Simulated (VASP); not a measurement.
Here is a VASP 6.6.1 calculation.

Contents of INCAR:

```
SYSTEM = AlCo
ALGO = Normal ; EDIFF = 1E-6
ENCUT = 520 ; GGA = PE
ISIF = 2 ; ISMEAR = 0
LASPH = .TRUE. ; LCHARG = .FALSE.
LREAL = Auto ; LWAVE = .FALSE.
NBANDS = 76 ; NELM = 60
PREC = Accurate ; SIGMA = 0.05
```

Contents of KPOINTS:

```
k-points
0
G
  1 1 11
  0 0 0
```

File POSCAR:

```
AlCo
1.0
   16.0000000000      0.0000000000      0.0000000000
    0.0000000000     13.3000000000      0.0000000000
    0.0000000000      0.0000000000      4.9396398748
Al Co
10 10
Direct
    0.3544644645      0.3483759749      0.0000000000
    0.3544644645      0.6516240251      0.0000000000
    0.2816966967      0.5000000000      0.3333333333
    0.5727677678      0.5000000000      0.0000000000
    0.5000000000      0.3483759749      0.3333333333
    0.5000000000      0.6516240251      0.3333333333
    0.4272322322      0.5000000000      0.6666666667
    0.7183033033      0.5000000000      0.3333333333
    0.6455355355      0.3483759749      0.6666666667
    0.6455355355      0.6516240251      0.6666666667
    0.4272322322      0.5000000000      0.1666666667
    0.3544644645      0.3483759749      0.5000000000
    0.3544644645      0.6516240251      0.5000000000
    0.2816966967      0.5000000000      0.8333333333
    0.6455355355      0.3483759749      0.1666666667
    0.6455355355      0.6516240251      0.1666666667
    0.5727677678      0.5000000000      0.5000000000
    0.5000000000      0.3483759749      0.8333333333
    0.5000000000      0.6516240251      0.8333333333
    0.7183033033      0.5000000000      0.8333333333
```

Potentials or basis: VASP PAW PBE potentials, release 64 (Al, Co).

Launch:

```console
$ cat potpaw_PBE.64/Al/POTCAR potpaw_PBE.64/Co/POTCAR > POTCAR
$ mpirun -np 1 vasp_std > vasp.out
```

Estimate the band gap on the k mesh.

zero (bands 60 and 61 overlap by 0.20 eV).

Predict the largest force.

1.017 eV/Å.

Forces in eV/Å, atoms in the order of the input:
```
Al  -0.029  0.118 -0.063
Al  -0.029 -0.118 -0.063
Al   0.110  0.000  0.105
Al   0.241  0.000  0.017
Al   0.000 -0.398  0.000
Al   0.000  0.398  0.000
Al  -0.241  0.000 -0.017
Al  -0.110  0.000 -0.105
Al   0.029  0.118  0.063
Al   0.029 -0.118  0.063
Co   0.189  0.000  0.038
Co   0.468  0.903  0.039
Co   0.468 -0.903  0.039
Co   0.989  0.000  0.108
Co  -0.468  0.903 -0.039
Co  -0.468 -0.903 -0.039
Co  -0.189  0.000 -0.038
Co   0.000  0.402  0.000
Co   0.000 -0.402  0.000
Co  -0.989  0.000 -0.108
```

Caveat: the run has no spin polarisation. Spin polarisation is off, so any magnetic state and its effect on volume and gap are missing.

Time and hardware: the PBE single point behind this (20 atoms in its input) took 25 min of wall time on one MPI rank of Intel Xeon Platinum 8375C (Ice Lake). The host was shared with other jobs, which can slow a run.
